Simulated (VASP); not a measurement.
# Co (Im-3m) in VASP: a series of runs, part 2 of 2

VASP 6.6.1.

### 4 Single point, revPBE (10.77 Å³/atom)

This run uses another cell than the first one, of 10.77 Å³/atom.

Input file INCAR:

```
SYSTEM = Co
  PREC = Accurate
  ENCUT = 600
  EDIFF = 1E-6
  ISMEAR = -1
  SIGMA = 0.1
  LREAL = .False.
  LASPH = .True.
  NELM = 120
  ALGO = Normal
  ISIF = 2
  LWAVE = .False.
  LCHARG = .False.
  GGA = RE
  NBANDS = 10
  GGA_COMPAT = .False.
```

Input file KPOINTS:

```
Automatic mesh
0
Gamma
  18 18 18
  0 0 0
```

Input file POSCAR:

```
Co
1.0
   -1.3911307482      1.3911307482      1.3911307482
    1.3911307482     -1.3911307482      1.3911307482
    1.3911307482      1.3911307482     -1.3911307482
Co
1
Direct
    0.0000000000      0.0000000000      0.0000000000
```

Potentials or basis: VASP PAW PBE potentials, release 64 (Co).

The run is started by

```
> cat potpaw_PBE.64/Co/POTCAR > POTCAR
> mpirun -np 1 vasp_std > vasp.out
```

OUTCAR:

```text
SYSTEM = Co
   PREC = Accurate
   ENCUT = 600
   EDIFF = 1E-6
   ISMEAR = -1
   LREAL = .False.
   LASPH = .True.
   NELM = 120
   ISIF = 2
   GGA = RE

 ion  position               nearest neighbor table
   1  0.000  0.000  0.000-

  LATTYP: Found a body centered cubic cell.
 ALAT       =     2.7822614964

  Lattice vectors:

 A1 = (  -1.3911307482,   1.3911307482,   1.3911307482)
 A2 = (   1.3911307482,  -1.3911307482,   1.3911307482)
 A3 = (   1.3911307482,   1.3911307482,  -1.3911307482)

Analysis of symmetry for initial positions (statically):
=====================================================================
 Subroutine PRICEL returns:
 Original cell was already a primitive cell.

 Routine SETGRP: Setting up the symmetry group for a
 body centered cubic supercell.

 Subroutine GETGRP returns: Found 48 space group operations
 (whereof 48 operations were pure point group operations)
 out of a pool of 48 trial point group operations.

The static configuration has the point symmetry O_h .

Analysis of symmetry for dynamics (positions and initial velocities):
=====================================================================
 Subroutine PRICEL returns:
 Original cell was already a primitive cell.

 Routine SETGRP: Setting up the symmetry group for a
 body centered cubic supercell.

 Subroutine GETGRP returns: Found 48 space group operations
 (whereof 48 operations were pure point group operations)
 out of a pool of 48 trial point group operations.

The dynamic configuration has the point symmetry O_h .

 Subroutine INISYM returns: Found 48 space group operations
 (whereof 48 operations are pure point group operations),
 and found     1 'primitive' translations

----------------------------------------------------------------------------------------

                                     Primitive cell

[... 110 lines left out ...]
  Fermi-wavevector in a.u.,A,eV,Ry     =   1.542059  2.914069 32.353928  2.377947
  Thomas-Fermi vector in A             =   2.647917
   LORBIT       =      0    0 simple, 1 ext, 2 COOP (PROOUT), +10 PAW based schemes
   GGA     = RE    functional components
   LHFCALC =     F    Hartree Fock is set to
   AEXX    =    0.0000 exact exchange contribution
   IVDW    =     0    specifies the selected vdW correction
   LEPSILON=     F    determine dielectric tensor
   LRPA    =     F    only Hartree local field effects (RPA)
 non-spin polarized calculation
  energy-cutoff  :      600.00
  volume of cell :       10.77
 maximum number of plane-waves:       370
   NGX =  9   NGY =  9   NGZ =  9

 number of electron       9.0000005 magnetization

 Free energy of the ion-electron system (eV)
  ---------------------------------------------------
  ext. energy  EPLUGINS =         0.00000000
  ---------------------------------------------------
  free energy    TOTEN  =        -6.22683104 eV

  energy without entropy =       -6.11100578  energy(sigma->0) =       -6.16891841

 E-fermi :  10.2836     XC(G=0): -13.3784

 val. band max:       10.2809648524   @ k =  -0.2222   0.2778   0.0556
 cond. band min:      10.2839510816   @ k =   0.2778   0.1667  -0.0000
 fundamental gap:      0.0029862292
 Fermi energy:        10.2836249935

 k-point     1 :       0.0000    0.0000    0.0000
  band No.  band energies     occupation
      1       1.5081      2.00000
      2       8.5136      2.00000
      3       8.5136      2.00000
      4       8.5136      2.00000
      5      10.0093      1.87905
      6      10.0093      1.87905
      7      36.1365      0.00000
      8      36.1365      0.00000
      9      36.1365      0.00000
     10      41.6203      0.00000
[... 287 lines left out ...]
 k-point    24 :       0.3889    0.1111   -0.0000
  band No.  band energies     occupation
      1       5.9996      2.00000
      2       7.4870      2.00000
      3       9.0760      1.99999
      4       9.9356      1.94027
      5      10.4325      0.36815
      6      12.2447      0.00000
      7      18.6982      0.00000
      8      27.0201      0.00000
      9      30.4493      0.00000
     10      36.0910      0.00000

 [... further k-points ...]

------------------------ aborting loop because EDIFF is reached ----------------------------------------

  FORCE on cell =-STRESS in cart. coord.  units (eV):
  Direction    XX          YY          ZZ          XY          YZ          ZX
  --------------------------------------------------------------------------------------
  -------------------------------------------------------------------------------------
  Total       -0.0436100     -0.0436100     -0.0436100     -0.0000000     -0.0000000      0.0000000
  in kB       -6.4883323     -6.4883323     -6.4883323     -0.0000000     -0.0000000      0.0000000
  external PRESSURE =      -6.4883323 kB  Pullay stress =       0.0000000 kB

 VOLUME and BASIS-vectors are now :
 -----------------------------------------------------------------------------
  energy-cutoff  :      600.00
  volume of cell :       10.77
      direct lattice vectors                 reciprocal lattice vectors
    -1.391130748  1.391130748  1.391130748     0.000000000  0.359419847  0.359419847
     1.391130748 -1.391130748  1.391130748     0.359419847  0.000000000  0.359419847
     1.391130748  1.391130748 -1.391130748     0.359419847  0.359419847  0.000000000

 POSITION                                       TOTAL-FORCE (eV/Angst)
 -----------------------------------------------------------------------------------
      0.00000      0.00000      0.00000         0.000000     -0.000000     -0.000000
 -----------------------------------------------------------------------------------
    total drift:                                0.000000     -0.000000      0.000000

  FREE ENERGIE OF THE ION-ELECTRON SYSTEM (eV)
  ---------------------------------------------------
  free  energy   TOTEN  =        -6.2268310422 eV

  energy  without entropy=       -6.1110057772  energy(sigma->0) =       -6.16891841
```

Run time: 26 s. Hardware: 1 thread of Intel Xeon 8259CL, shared host; peak memory 0.15 GiB.

Results:

| Item | Value |
| --- | --- |
| Free energy | -6.2268 eV |
| Pressure | -0.6 GPa |
| Band gap on the k mesh | zero (an odd number of electrons rules out a gap without spin polarisation) |

Levels at points of the mesh, in eV from the Fermi level:
```
           k point  band 2  band 3  band 4  band 5  band 6  band 7  band 8  band 9
(0.00, 0.00, 0.00)   -1.77   -1.77   -1.77   -0.27   -0.27   25.85   25.85   25.85
(0.50, 0.00, 0.00)   -2.86   -0.31   -0.08    0.42    0.86    7.57   19.00   20.81
(0.50, 0.50, 0.50)   -4.16    0.60    0.60    0.60   10.18   10.18   10.18   16.21
```

Caveat: the PAW data sets were made with another functional, which shifts forces and pressure a little; the run has no spin polarisation.

### 5 Single point, revPBE (11.20 Å³/atom)

This run uses another cell than the first one, of 11.20 Å³/atom.

Input file INCAR:

```
PREC = Accurate
ENCUT = 600
EDIFF = 1E-6
ISMEAR = -1
SIGMA = 0.1
LREAL = F
LASPH = T
NELM = 120
ALGO = Normal
ISIF = 2
LWAVE = F
LCHARG = T
GGA = RE
LELF = T
LVHAR = T
NBANDS = 10
GGA_COMPAT = F
```

Input file KPOINTS:

```
regular mesh
0
Gamma
  18 18 18
```

Input file POSCAR:

```
Co
1.0
   -1.4094371995      1.4094371995      1.4094371995
    1.4094371995     -1.4094371995      1.4094371995
    1.4094371995      1.4094371995     -1.4094371995
Co
1
Direct
    0.0000000000      0.0000000000      0.0000000000
```

The run is started by

```
> cat potpaw_PBE.64/Co/POTCAR > POTCAR
> mpirun -np 1 vasp_std > vasp.out
```

Run time: 16 s. Hardware: 1 thread of Intel Xeon 8259CL, shared host; peak memory 0.15 GiB.

The run converged. Its results:

* Free energy: -6.2145 eV
* Pressure: -8.3 GPa
* Band gap on the k mesh: zero (an odd number of electrons rules out a gap without spin polarisation)

Levels at points of the mesh, in eV from the Fermi level:
| k point | band 1 | band 2 | band 3 | band 4 | band 5 | band 6 | band 7 | band 8 | band 9 | band 10 |
| --- | --- | --- | --- | --- | --- | --- | --- | --- | --- | --- |
| (0.00, 0.00, 0.00) | -8.52 | -1.67 | -1.67 | -1.67 | -0.26 | -0.26 | 25.46 | 25.46 | 25.46 | 30.67 |
| (0.50, 0.00, 0.00) | -4.29 | -2.70 | -0.30 | -0.08 | 0.45 | 0.81 | 7.24 | 18.66 | 20.21 | 23.68 |
| (0.50, 0.50, 0.50) | -3.93 | -3.93 | 0.56 | 0.56 | 0.56 | 9.92 | 9.92 | 9.92 | 15.80 | 15.80 |

Caveat: the cell stands under tension; the PAW data sets were made with another functional, which shifts forces and pressure a little; the run has no spin polarisation.

### 6 Single point, revPBE (11.63 Å³/atom)

This run uses another cell than the first one, of 11.63 Å³/atom.

Input file INCAR:

```
SYSTEM = Co
ALGO = Normal
EDIFF = 1E-6
ENCUT = 600
GGA = RE
GGA_COMPAT = .False.
ISIF = 2
ISMEAR = -1
LASPH = .True.
LCHARG = .False.
LREAL = .False.
LWAVE = .False.
NBANDS = 10
NELM = 120
PREC = Accurate
SIGMA = 0.1
```

Input file KPOINTS:

```
k-points
0
Gamma
  18 18 18
  0 0 0
```

Input file POSCAR:

```
Co
1.0
   -1.4272800708      1.4272800708      1.4272800708
    1.4272800708     -1.4272800708      1.4272800708
    1.4272800708      1.4272800708     -1.4272800708
Co
1
Direct
    0.0000000000      0.0000000000      0.0000000000
```

Potentials or basis: VASP PAW PBE potentials, release 64 (Co).

The run is started by

```
> cat potpaw_PBE.64/Co/POTCAR > POTCAR
> mpirun -np 1 vasp_std > vasp.out
```

Run time: 22 s. Hardware: 1 thread of Intel Xeon 8259CL, shared host; peak memory 0.15 GiB.

Results (log left out):

* Free energy: -6.1837 eV
* Pressure: -14.4 GPa
* Band gap on the k mesh: zero (an odd number of electrons rules out a gap without spin polarisation)

Levels at points of the mesh, in eV from the Fermi level:
| k point | band 1 | band 2 | band 3 | band 4 | band 5 | band 6 | band 7 | band 8 | band 9 | band 10 |
| --- | --- | --- | --- | --- | --- | --- | --- | --- | --- | --- |
| (0.00, 0.00, 0.00) | -8.29 | -1.59 | -1.59 | -1.59 | -0.24 | -0.24 | 25.09 | 25.09 | 25.09 | 30.04 |
| (0.50, 0.00, 0.00) | -4.08 | -2.56 | -0.28 | -0.08 | 0.48 | 0.76 | 6.94 | 18.33 | 19.65 | 23.12 |
| (0.50, 0.50, 0.50) | -3.71 | -3.71 | 0.53 | 0.53 | 0.53 | 9.67 | 9.67 | 9.67 | 15.42 | 15.42 |

Caveat: the cell stands under tension; the PAW data sets were made with another functional, which shifts forces and pressure a little; the run has no spin polarisation. Spin polarisation is off, so any magnetic state and its effect on volume and gap are missing.

### 7 Single point, revPBE (12.06 Å³/atom)

This run uses another cell than the first one, of 12.06 Å³/atom.

Input file INCAR:

```
  PREC = Accurate
  ENCUT = 600
  EDIFF = 1E-6
  ISMEAR = -1
  SIGMA = 0.1
  LREAL = F
  LASPH = T
  NELM = 120
  ALGO = Normal
  ISIF = 2
  LWAVE = F
  LCHARG = F
  GGA = RE
  NBANDS = 10
  GGA_COMPAT = F
```

Input file KPOINTS:

```
Automatic mesh
0
Gamma
  18 18 18
```

Input file POSCAR:

```
Co
1.0
   -1.4446876410      1.4446876410      1.4446876410
    1.4446876410     -1.4446876410      1.4446876410
    1.4446876410      1.4446876410     -1.4446876410
Co
1
Direct
    0.0000000000      0.0000000000      0.0000000000
```

The run is started by

```
> cat potpaw_PBE.64/Co/POTCAR > POTCAR
> mpirun -np 1 vasp_std > vasp.out
```

It took 17 s on 1 thread of Intel Xeon 8259CL, shared host; peak memory 0.15 GiB.

Results (log left out):

| Quantity | Value |
| --- | --- |
| Free energy | -6.1384 eV |
| Pressure | -19.2 GPa |
| Band gap on the k mesh | zero (an odd number of electrons rules out a gap without spin polarisation) |

Levels at points of the mesh, in eV from the Fermi level:
| k point | band 3 | band 4 | band 5 | band 6 | band 7 | band 8 |
| --- | --- | --- | --- | --- | --- | --- |
| (0.00, 0.00, 0.00) | -1.51 | -1.51 | -0.23 | -0.23 | 24.73 | 24.73 |
| (0.50, 0.00, 0.00) | -0.27 | -0.08 | 0.51 | 0.72 | 6.65 | 18.02 |
| (0.50, 0.50, 0.50) | 0.50 | 0.50 | 0.50 | 9.45 | 9.45 | 9.45 |

Caveat: the cell stands under tension; the PAW data sets were made with another functional, which shifts forces and pressure a little; the run has no spin polarisation.

### 8 Overview

```csv
cell,gap on the mesh (eV),pressure (GPa)
"a = 2.309 Å, angles 109.5°, 1 atom",none,36.9
"a = 2.343 Å, angles 109.5°, 1 atom",none,21.4
"a = 2.410 Å, angles 109.5°, 1 atom",none,-0.6
"a = 2.441 Å, angles 109.5°, 1 atom",none,-8.3
"a = 2.472 Å, angles 109.5°, 1 atom",none,-14.4
"a = 2.502 Å, angles 109.5°, 1 atom",none,-19.2
```

Alike in all rows: task single point; level revPBE; potentials or basis VASP PAW PBE potentials, release 64 (Co); no spin polarisation; k mesh 18 × 18 × 18; cutoff (eV) 600; smearing fermi-dirac 0.1 eV.

Caveats: the PAW data sets were made with another functional, which shifts forces and pressure a little; the run has no spin polarisation; the cell stands under tension (at least some runs); the cell stands under pressure (at least some runs).

Absolute energies hang on the potentials; compare differences alone.
